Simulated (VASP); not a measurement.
Crystal: LiBiSe2.

```xyz
8
Lattice="3.9929 -0.0527 0.0154 -0.0527 4.1181 0.0056 0.0451 0.0164 12.0497" Properties=species:S:1:pos:R:3 pbc="T T T"
Li    1.9738   -0.0404   10.6762
Li   -0.1943    2.0425    1.4076
Se    1.9403    0.0715    1.2678
Se    0.2039    2.1210    4.7041
Se    1.9001   -0.0406    7.6370
Se   -0.1403    2.0996   10.7248
Bi    2.0824   -0.0441    3.9953
Bi    0.1259    1.8845    7.9912
```

| Property | Result |
| --- | --- |
| Program | VASP 6.6.1 |
| Task | relaxation of cell and atoms |
| Functional | PBEsol |
| Potentials or basis | VASP PAW PBE potentials, release 64 (Li_sv, Se, Bi_d) |
| Cutoff | 600 eV |
| k mesh | 4 × 4 × 2 |
| Occupations | fermi-dirac, width 0.05 eV |
| Spin | no spin polarisation |

At the start: pressure -0.2 GPa; volume 24.76 Å³/atom.

Where does the relaxation end?

Over 40 steps the energy falls by 47.5 meV/atom and the volume is 24.70 Å³/atom (-0.3 %); space group P1 (No. 1, to 0.1 Å) before, P-1 (No. 2, to 0.1 Å).

The path:
```
step  energy change (eV)  largest force (eV/Å)  pressure (GPa)  volume (Å³)
   1              0.0000                1.3130           -0.25       198.10
   2             -0.2079                0.5660            0.47       196.92
   3             -0.2081                0.5257            0.44       196.95
   4             -0.2654                0.3377           -0.16       198.66
   5             -0.3052                0.3814           -1.02       201.64
   6             -0.3336                0.2015            0.38       197.01
   7             -0.3338                0.1894            0.27       197.35
   8             -0.3440                0.1504            0.16       197.38
   9             -0.3445                0.1695            0.14       197.39
  10             -0.3532                0.1209           -0.03       198.24
  11             -0.3544                0.1414           -0.11       198.69
  12             -0.3618                0.0838           -0.17       198.61
  13             -0.3639                0.1359           -0.21       198.54
  14             -0.3683                0.1037            0.28       196.77
  15             -0.3683                0.1044            0.29       196.73
  16             -0.3725                0.0706            0.14       197.03
  17             -0.3731                0.1143            0.06       197.18
  18             -0.3748                0.0536           -0.02       197.66
  19             -0.3749                0.0525           -0.05       197.82
  20             -0.3763                0.0512           -0.07       197.83
  21             -0.3768                0.0847           -0.07       197.85
  22             -0.3776                0.0714            0.12       197.30
  23             -0.3776                0.0684            0.10       197.36
  24             -0.3782                0.0456           -0.03       197.78
  25             -0.3782                0.0439           -0.03       197.77
  26             -0.3786                0.0282           -0.03       197.77
  27             -0.3789                0.0353           -0.03       197.78
  28             -0.3792                0.0174           -0.03       197.64
  29             -0.3792                0.0255           -0.03       197.61
  30             -0.3793                0.0166            0.03       197.39
  31             -0.3794                0.0186            0.06       197.28
  32             -0.3795                0.0129            0.03       197.40
  33             -0.3796                0.0193           -0.02       197.54
  34             -0.3797                0.0171           -0.01       197.51
  35             -0.3797                0.0162           -0.01       197.50
  36             -0.3797                0.0136            0.03       197.43
  37             -0.3797                0.0123            0.03       197.44
  38             -0.3797                0.0116            0.02       197.48
  39             -0.3798                0.0127            0.00       197.58
  40             -0.3798                0.0066           -0.01       197.59
```

Final structure:
```cif
data_structure
_symmetry_space_group_name_H-M 'P 1'
_symmetry_Int_Tables_number 1
_cell_length_a 4.0566
_cell_length_b 4.0565
_cell_length_c 12.0076
_cell_angle_alpha 89.723
_cell_angle_beta 89.941
_cell_angle_gamma 89.996
_cell_volume 197.59
loop_
_atom_site_label
_atom_site_type_symbol
_atom_site_fract_x
_atom_site_fract_y
_atom_site_fract_z
_atom_site_occupancy
Li1 Li 0.49085 0.98909 0.88937 1
Li2 Li 0.99712 0.50465 0.11449 1
Se1 Se 0.49772 0.00536 0.11946 1
Se2 Se 0.99575 0.49838 0.38370 1
Se3 Se 0.49428 0.99514 0.61949 1
Se4 Se 0.99178 0.48799 0.88381 1
Bi1 Bi 0.49588 0.99832 0.33756 1
Bi2 Bi 0.99377 0.49557 0.66574 1
```

Caveat: the cutoff is under 1.25 times the usual one of these potentials, so pressure, stress and relaxed cells hold a basis-set (Pulay) error; the PAW data sets were made with another functional, which shifts forces and pressure a little.

The PBEsol cell relaxation behind this (8 atoms in its input) took 51 min on one MPI rank of Intel Xeon Platinum 8488C (Sapphire Rapids). Command: `mpirun -np 1 vasp_std > vasp.out`. The host was shared with other jobs, which can slow a run.
